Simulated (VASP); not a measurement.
Set up this calculation in VASP 6.6.1, as the native input.

```yaml
Task: single point
Functional: PBE
Potentials_or_basis: VASP PAW PBE potentials, release 64 (Mn_pv)
Cutoff: 500 eV
k_mesh: 8 × 8 × 8
Occupations: fermi-dirac, width 0.1 eV
Spin: no spin polarisation
Dipole_correction: no
Further_INCAR_settings: ALGO = Normal; EDIFF = 1e-06; NBANDS = 12
```

The structure of Mn lies in POSCAR:

```
Mn
1.0
   -1.5485800000      1.5485800000      1.5485800000
    1.5485800000     -1.5485800000      1.5485800000
    1.5485800000      1.5485800000     -1.5485800000
Mn
1
Direct
    0.0000000000      0.0000000000      0.0000000000
```

These files were run (other wordings do the same):

INCAR

```
SYSTEM = Mn
PREC = Accurate
ENCUT = 500
EDIFF = 1E-6
ISMEAR = -1
SIGMA = 0.1
LREAL = .FALSE.
LASPH = .TRUE.
NELM = 120
ALGO = Normal
ISIF = 2
LWAVE = .FALSE.
LCHARG = .FALSE.
GGA = PE
NBANDS = 12
GGA_COMPAT = .FALSE.
```

KPOINTS

```
regular mesh
0
G
  8 8 8
  0 0 0
```

Potentials or basis: VASP PAW PBE potentials, release 64 (Mn_pv).

The run is started by

```console
$ cat potpaw_PBE.64/Mn_pv/POTCAR > POTCAR
$ mpirun -np 1 vasp_std > vasp.out
```

It gave:

```json
{"Pressure": "-42.4 GPa"}
```

Caveat: the run has no spin polarisation.

Run time: 3.5 s on 1 thread of AMD EPYC 9R45 96-Core Processor (Zen 5), on a shared host, peak memory 0.09 GiB.
